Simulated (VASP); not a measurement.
# Li3H2 (Pm-3m) in VASP: notebook

Runs on Li3H2. Level: PBE. Tasks: single point, relaxation of cell and atoms.

Everything below comes from runs of VASP 6.6.1. Logs are shortened: lines on timing, memory, paths and dates and some standing lists are left out, and cuts for length are marked.

**1. The cell of the first run**

The structure is cubic, space group Pm-3m (No. 221). The conventional cell has a = 3.809 Å, b = 3.809 Å, c = 3.809 Å, α = 90.00°, β = 90.00°, γ = 90.00°. Li (site symmetry 4/mmm) has 2 H at 1.90 Å within 2.5 Å. Within 3.6 Å of H (site symmetry m-3m) lie 12 Li at 2.69 Å and 8 H at 3.30 Å. H (site symmetry m-3m) has 6 Li at 1.90 Å within 2.5 Å.

The cell was generated, and may not be a known phase.

**2. Single point, PBE**

Contents of INCAR:

```
PREC     = Accurate       # precision mode
ENCUT    = 750            # plane-wave cutoff, eV
EDIFF    = 1E-6           # SCF threshold, eV
ISMEAR   = 0              # smearing method
SIGMA    = 0.1            # smearing width, eV
LREAL    = F              # projectors in reciprocal space
LASPH    = T              # aspherical terms in the spheres
NELM     = 120            # most SCF steps
ALGO     = Normal         # electronic algorithm
ISIF     = 2              # what is computed and relaxed
LWAVE    = F              # write WAVECAR
LCHARG   = F              # write CHGCAR
GGA      = PE             # functional
NBANDS   = 14             # bands
GGA_COMPAT= F
```

Contents of KPOINTS:

```
regular mesh
0
Gamma
  10 10 10
```

Contents of POSCAR:

```
Li3H2
1.0
    3.8091746176      0.0000000000      0.0000000000
    0.0000000000      3.8091746176      0.0000000000
    0.0000000000      0.0000000000      3.8091746176
Li H
3 2
Direct
    0.5000000000      0.0000000000      0.0000000000
    0.0000000000      0.5000000000      0.0000000000
    0.0000000000      0.0000000000      0.5000000000
    0.5000000000      0.5000000000      0.5000000000
    0.0000000000      0.0000000000      0.0000000000
```

Potentials or basis: VASP PAW PBE potentials, release 64 (Li_sv, H).

Launch:

```bash
cat potpaw_PBE.64/Li_sv/POTCAR potpaw_PBE.64/H/POTCAR > POTCAR
mpirun -np 1 vasp_std > vasp.out
```

OUTCAR:

```text
PREC = Accurate
   ENCUT = 750
   EDIFF = 1E-6
   ISMEAR = 0
   LREAL = F
   LASPH = T
   NELM = 120
   ISIF = 2
   GGA = PE

 ion  position               nearest neighbor table
   1  0.500  0.000  0.000-
   2  0.000  0.500  0.000-
   3  0.000  0.000  0.500-
   4  0.500  0.500  0.500-
   5  0.000  0.000  0.000-

  LATTYP: Found a simple cubic cell.
 ALAT       =     3.8091746176

  Lattice vectors:

 A1 = (   3.8091746176,   0.0000000000,   0.0000000000)
 A2 = (   0.0000000000,   3.8091746176,   0.0000000000)
 A3 = (   0.0000000000,   0.0000000000,   3.8091746176)

Analysis of symmetry for initial positions (statically):
=====================================================================
 Subroutine PRICEL returns:
 Original cell was already a primitive cell.

 Routine SETGRP: Setting up the symmetry group for a
 simple cubic supercell.

 Subroutine GETGRP returns: Found 48 space group operations
 (whereof 48 operations were pure point group operations)
 out of a pool of 48 trial point group operations.

The static configuration has the point symmetry O_h .

Analysis of symmetry for dynamics (positions and initial velocities):
=====================================================================
 Subroutine PRICEL returns:
 Original cell was already a primitive cell.

 Routine SETGRP: Setting up the symmetry group for a
 simple cubic supercell.

 Subroutine GETGRP returns: Found 48 space group operations
 (whereof 48 operations were pure point group operations)
 out of a pool of 48 trial point group operations.

The dynamic configuration has the point symmetry O_h .

 Subroutine INISYM returns: Found 48 space group operations
 (whereof 48 operations are pure point group operations),
 and found     1 'primitive' translations

----------------------------------------------------------------------------------------

                                     Primitive cell

  volume of cell :      55.2704

  direct lattice vectors                    reciprocal lattice vectors
     3.809174618  0.000000000  0.000000000     0.262524064  0.000000000  0.000000000
     0.000000000  3.809174618  0.000000000     0.000000000  0.262524064  0.000000000
     0.000000000  0.000000000  3.809174618     0.000000000  0.000000000  0.262524064

  length of vectors
     3.809174618  3.809174618  3.809174618     0.262524064  0.262524064  0.262524064

  position of ions in fractional coordinates (direct lattice)
     0.500000000  0.000000000  0.000000000
     0.000000000  0.500000000  0.000000000
     0.000000000  0.000000000  0.500000000
     0.500000000  0.500000000  0.500000000
     0.000000000  0.000000000  0.000000000

  ion indices of the primitive-cell ions
   primitive index   ion index
                 1           1
                 2           2
                 3           3
                 4           4
                 5           5

----------------------------------------------------------------------------------------

 KPOINTS: regular mesh

Automatic generation of k-mesh.
 Grid dimensions read from file:
 generate k-points for:   10   10   10

 Generating k-lattice:

  Cartesian coordinates                     Fractional coordinates (reciprocal lattice)
     0.026252406  0.000000000  0.000000000     0.100000000  0.000000000  0.000000000
     0.000000000  0.026252406  0.000000000     0.000000000  0.100000000  0.000000000
     0.000000000  0.000000000  0.026252406     0.000000000  0.000000000  0.100000000

  Length of vectors
     0.026252406  0.026252406  0.026252406

  Shift w.r.t. Gamma in fractional coordinates (k-lattice)
     0.000000000  0.000000000  0.000000000

 Subroutine IBZKPT returns following result:
 ===========================================

 Found     56 irreducible k-points:

 Following reciprocal coordinates:
            Coordinates               Weight
  0.000000  0.000000  0.000000      1.000000
  0.100000  0.000000  0.000000      6.000000
  0.200000  0.000000  0.000000      6.000000
  0.300000  0.000000  0.000000      6.000000
  0.400000  0.000000  0.000000      6.000000
  0.500000  0.000000  0.000000      3.000000
[... 16 lines left out ...]
  0.200000  0.100000  0.100000     24.000000
  0.300000  0.100000  0.100000     24.000000
 [... further k-points ...]
   k-points           NKPTS =     56   k-points in BZ     NKDIM =     56   number of bands    NBANDS=     14
   number of dos      NEDOS =    301   number of ions     NIONS =      5
   total plane-waves  NPLWV =  46656
   dimension x,y,z NGX =    36 NGY =   36 NGZ =   36
   dimension x,y,z NGXF=    72 NGYF=   72 NGZF=   72
   ions per type =               3   2
   NGX,Y,Z   is equivalent  to a cutoff of  15.71, 15.71, 15.71 a.u.
   NGXF,Y,Z  is equivalent  to a cutoff of  31.42, 31.42, 31.42 a.u.
 SYSTEM =  unknown system
   PREC   = accura    normal or accurate (medium, high low for compatibility)
   ISTART =      0    job   : 0-new  1-cont  2-samecut
   ICHARG =      2    charge: 1-file 2-atom 10-const
   ISPIN  =      1    spin polarized calculation?
   LNONCOLLINEAR =      F non collinear calculations
   LSORBIT =      F    spin-orbit coupling
   LASPH  =      T    aspherical Exc in radial PAW
   ENCUT  =  750.0 eV  55.12 Ry    7.42 a.u.   8.51  8.51  8.51*2*pi/ulx,y,z
   NELM   =    120;   NELMIN=  2; NELMDL= -5     # of ELM steps
   EDIFF  = 0.1E-05   stopping-criterion for ELM
   LREAL  =      F    real-space projection
   EDIFFG = 0.1E-04   stopping-criterion for IOM
   NSW    =      0    number of steps for IOM
   IBRION =     -1    ionic relax: 0-MD 1-quasi-New 2-CG
   NFREE  =      0    steps in history (QN), initial steepest desc. (CG)
   ISIF   =      2    stress and relaxation
   ISYM   =      2    0-nonsym 1-usesym 2-fastsym
   POTIM  = 0.5000    time-step for ionic-motion
   TEBEG  =    0.0;   TEEND  =   0.0 temperature during run
   PSTRESS=    0.0 pullay stress
   NELECT =      11.0000    total number of electrons
   NUPDOWN=      -1.0000    fix difference up-down
   EMIN   =  10.00;   EMAX   =-10.00  energy-range for DOS
   EFERMI =   0.00;   METHOD = LEGACY
   ISMEAR =     0;   SIGMA  =   0.10  broadening in eV -4-tet -1-fermi 0-gaus
   EFERMI_NEDOS =   21; number of points for ismear=-14 and -15
   IALGO  =     38    algorithm
   IMIX   =      4    mixing-type and parameters
     AMIX     =   0.40;   BMIX     =  1.00
     AMIX_MAG =   1.60;   BMIX_MAG =  1.00
  volume/ion in A,a.u.               =      11.05        74.60
  Fermi-wavevector in a.u.,A,eV,Ry     =   0.955817  1.806233 12.430099  0.913587
  Thomas-Fermi vector in A             =   2.084689
   LORBIT       =      0    0 simple, 1 ext, 2 COOP (PROOUT), +10 PAW based schemes
   GGA     = PE    functional components
   LHFCALC =     F    Hartree Fock is set to
   AEXX    =    0.0000 exact exchange contribution
   IVDW    =     0    specifies the selected vdW correction
   LEPSILON=     F    determine dielectric tensor
   LRPA    =     F    only Hartree local field effects (RPA)
 non-spin polarized calculation
 Gauss-broadening in eV      SIGMA  =   0.10
  energy-cutoff  :      750.00
  volume of cell :       55.27
 maximum number of plane-waves:      2600
 NGX is ok and might be reduce to    36

 number of electron      11.0000007 magnetization

 Free energy of the ion-electron system (eV)
  ---------------------------------------------------
  ext. energy  EPLUGINS =         0.00000000
  ---------------------------------------------------
  free energy    TOTEN  =       -12.17665346 eV

  energy without entropy =      -12.16484201  energy(sigma->0) =      -12.17074773

 E-fermi :   2.3429     XC(G=0):  -7.8723

 val. band max:        2.3103448498   @ k =   0.3000   0.3000   0.1000
 cond. band min:       2.3446431388   @ k =   0.4000   0.3000   0.3000
 fundamental gap:      0.0342982891
 Fermi energy:         2.3429130059

 k-point     1 :       0.0000    0.0000    0.0000
  band No.  band energies     occupation
      1     -45.2991      2.00000
      2     -45.2252      2.00000
      3     -45.2252      2.00000
      4      -5.0822      2.00000
      5      -0.8212      2.00000
      6       3.6532      0.00000
      7       3.6532      0.00000
      8       3.6532      0.00000
      9       8.4260      0.00000
     10       8.5496      0.00000
     11       8.5496      0.00000
     12      12.5895      0.00000
     13      12.5895      0.00000
     14      12.5895      0.00000

 k-point     2 :       0.1000    0.0000    0.0000
  band No.  band energies     occupation
      1     -45.2974      2.00000
      2     -45.2267      2.00000
      3     -45.2251      2.00000
      4      -5.0248      2.00000
      5      -1.0085      2.00000
      6       3.6920      0.00000
      7       3.7491      0.00000
      8       3.7491      0.00000
      9       8.1014      0.00000
     10       8.4384      0.00000
     11       8.9317      0.00000
     12      11.8313      0.00000
     13      11.8313      0.00000
     14      12.7598      0.00000

 k-point     3 :       0.2000    0.0000    0.0000
  band No.  band energies     occupation
      1     -45.2927      2.00000
      2     -45.2311      2.00000
      3     -45.2251      2.00000
      4      -4.8564      2.00000
      5      -1.4880      2.00000
      6       3.8229      0.00000
      7       4.0333      0.00000
      8       4.0333      0.00000
      9       7.3562      0.00000
     10       8.1813      0.00000
     11      10.0143      0.00000
     12      10.3366      0.00000
     13      10.3366      0.00000
     14      13.1753      0.00000
[... 324 lines left out ...]
 k-point    23 :       0.2000    0.1000    0.1000
  band No.  band energies     occupation
      1     -45.2897      2.00000
      2     -45.2316      2.00000
      3     -45.2273      2.00000
      4      -4.7552      2.00000
      5      -1.6280      2.00000
      6       3.2048      0.00000
      7       3.7443      0.00000
      8       5.1255      0.00000
      9       6.9450      0.00000
     10       8.0430      0.00000
     11       9.4340      0.00000
     12      10.9527      0.00000
     13      10.9792      0.00000
     14      12.2509      0.00000

 k-point    24 :       0.3000    0.1000    0.1000
  band No.  band energies     occupation
      1     -45.2830      2.00000
      2     -45.2380      2.00000
      3     -45.2272      2.00000
      4      -4.5054      2.00000
      5      -2.1089      2.00000
      6       3.1961      0.00000
      7       4.1862      0.00000
      8       5.5006      0.00000
      9       6.2809      0.00000
     10       7.2384      0.00000
     11       9.4891      0.00000
     12      10.2468      0.00000
     13      10.9832      0.00000
     14      12.8545      0.00000

 [... further k-points ...]

------------------------ aborting loop because EDIFF is reached ----------------------------------------

  FORCE on cell =-STRESS in cart. coord.  units (eV):
  Direction    XX          YY          ZZ          XY          YZ          ZX
  --------------------------------------------------------------------------------------
  -------------------------------------------------------------------------------------
  Total       -0.0493485     -0.0493485     -0.0493485      0.0000000     -0.0000000      0.0000000
  in kB       -1.4305145     -1.4305145     -1.4305145      0.0000000     -0.0000000      0.0000000
  external PRESSURE =      -1.4305145 kB  Pullay stress =       0.0000000 kB

 VOLUME and BASIS-vectors are now :
 -----------------------------------------------------------------------------
  energy-cutoff  :      750.00
  volume of cell :       55.27
      direct lattice vectors                 reciprocal lattice vectors
     3.809174618  0.000000000  0.000000000     0.262524064  0.000000000  0.000000000
     0.000000000  3.809174618  0.000000000     0.000000000  0.262524064  0.000000000
     0.000000000  0.000000000  3.809174618     0.000000000  0.000000000  0.262524064

 POSITION                                       TOTAL-FORCE (eV/Angst)
 -----------------------------------------------------------------------------------
      1.90459      0.00000      0.00000         0.000000      0.000000      0.000000
      0.00000      1.90459      0.00000         0.000000      0.000000      0.000000
      0.00000      0.00000      1.90459         0.000000      0.000000      0.000000
      1.90459      1.90459      1.90459         0.000000      0.000000      0.000000
      0.00000      0.00000      0.00000         0.000000      0.000000      0.000000
 -----------------------------------------------------------------------------------
    total drift:                                0.000000      0.000000     -0.000000

  FREE ENERGIE OF THE ION-ELECTRON SYSTEM (eV)
  ---------------------------------------------------
  free  energy   TOTEN  =       -12.1766534570 eV

  energy  without entropy=      -12.1648420080  energy(sigma->0) =      -12.17074773
```

It took 41 s on 1 thread of Intel Xeon 8481C, shared host; peak memory 0.22 GiB.

Results:

```yaml
Free_energy: -12.1767 eV
Pressure: -0.1 GPa
Band_gap_on_the_k_mesh: zero (an odd number of electrons rules out a gap without spin polarisation)
```

[end of part 1 of 2]

The gap in the log of VASP goes by the Fermi energy; the results here count the filled bands.